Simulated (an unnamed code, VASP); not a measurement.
**One calculation of ZnS, two programs**

File INCAR:

```
SYSTEM = ZnS
ALGO     = Normal         ! electronic algorithm
EDIFF    = 1E-6           ! SCF threshold, eV
ENCUT    = 520            ! plane-wave cutoff, eV
GGA      = PE             ! functional
ISIF     = 2              ! what is computed and relaxed
ISMEAR   = 0              ! smearing method
LASPH    = .TRUE.         ! aspherical terms in the spheres
LCHARG   = .FALSE.        ! write CHGCAR
LREAL    = .FALSE.        ! projectors in reciprocal space
LWAVE    = .FALSE.        ! write WAVECAR
NBANDS   = 46             ! bands
NELM     = 60             ! most SCF steps
PREC     = Accurate       ! precision mode
SIGMA    = 0.05           ! smearing width, eV
```

Contents of KPOINTS:

```
k-points
0
G
  12 12 2
  0 0 0
```

POSCAR

```
ZnS
1.0
    4.0005923826      0.0000000000      0.0000000000
   -2.0002961913      3.3313602246      0.0000000000
    0.0000000000      0.0000000000     12.5902250307
Zn S
4 4
Direct
    0.0000000000      0.0000000000      0.0000503469
    0.0000000000      0.0000000000      0.5000503469
    0.3333333333      0.6666666667      0.2500245139
    0.6666666667      0.3333333333      0.7500245139
    0.0000000000      0.0000000000      0.1872896977
    0.0000000000      0.0000000000      0.6872896977
    0.3333333333      0.6666666667      0.4376354415
    0.6666666667      0.3333333333      0.9376354415
```

Input for the unnamed code:

```yaml
crystal:
  lattice:
    - [4.0005923826, 0.0, 0.0]
    - [-2.0002961913, 3.3313602246, 0.0]
    - [0.0, 0.0, 12.5902250307]
  atoms:
    - { symbol: Zn, position: [0.0, 0.0, 5.03469e-05] }
    - { symbol: Zn, position: [0.0, 0.0, 0.5000503469] }
    - { symbol: Zn, position: [0.3333333333, 0.6666666667, 0.2500245139] }
    - { symbol: Zn, position: [0.6666666667, 0.3333333333, 0.7500245139] }
    - { symbol: S, position: [0.0, 0.0, 0.1872896977] }
    - { symbol: S, position: [0.0, 0.0, 0.6872896977] }
    - { symbol: S, position: [0.3333333333, 0.6666666667, 0.4376354415] }
    - { symbol: S, position: [0.6666666667, 0.3333333333, 0.9376354415] }
basis:
  ecutwfc: 420
kpoints:
  mp_grid: { grid: [12, 12, 2] }
hamiltonian:
  xc: pbe
scf:
  occupations: { method: gaussian, width: 0.05 }
output:
  forces: true
  stress: true
  eigenvalues: true
```

Change from the starting cell: strain +0.0400 x Voigt [1, 0, 0, 0, 0, 0], atoms carried along.

Alike in both runs: task single point; functional PBE; k mesh 12 × 12 × 2; occupations gaussian, width 0.05 eV; no spin polarisation.

|  | VASP | unnamed code |
| --- | --- | --- |
| version | VASP 6.6.1 | unnamed code |
| potentials or method | VASP PAW PBE potentials, release 64 (Zn, S) | scalar-relativistic, plane waves, PAW |
| plane-wave cutoff (eV) | 520 | 420 |
| valence electrons in the cell | 72 | 72 |

```csv
,VASP,unnamed code,unnamed code less VASP
gap on the k mesh at the Fermi level (eV),1.84,1.84,-0.002
least direct gap on the mesh (eV),1.84,1.84,-0.002
pressure (GPa),-2.2,-2.4,-0.11
"traceless stress, the component that is largest in VASP (GPa)",-2.41,-2.40,+0.015
rms of the force components (eV/Å),0.093,0.091,-0.0018
```

Atom by atom the forces differ by 0.002 eV/Å (rms over components).

Cost of the runs:

|  | unnamed code | VASP |
| --- | --- | --- |
| wall time | 14 s | not given |
| run on | 2 threads | 1 core |
| processor | Intel Xeon 6975P-C (Granite Rapids) | Intel Xeon Platinum 8559C (Emerald Rapids) |
| launch command | `dft run input.yaml --threads 2 --pin off --max-ram 5120MiB --backend cpu --events-out ev --progress --plain --runs-dir out` | `mpirun -np 1 vasp_std > vasp.out` |

Each time is that of a single run on a shared host, so it is rough. A run may also have computed things that aren't shown. The unnamed code was a development build. These times show the scale of the cost.
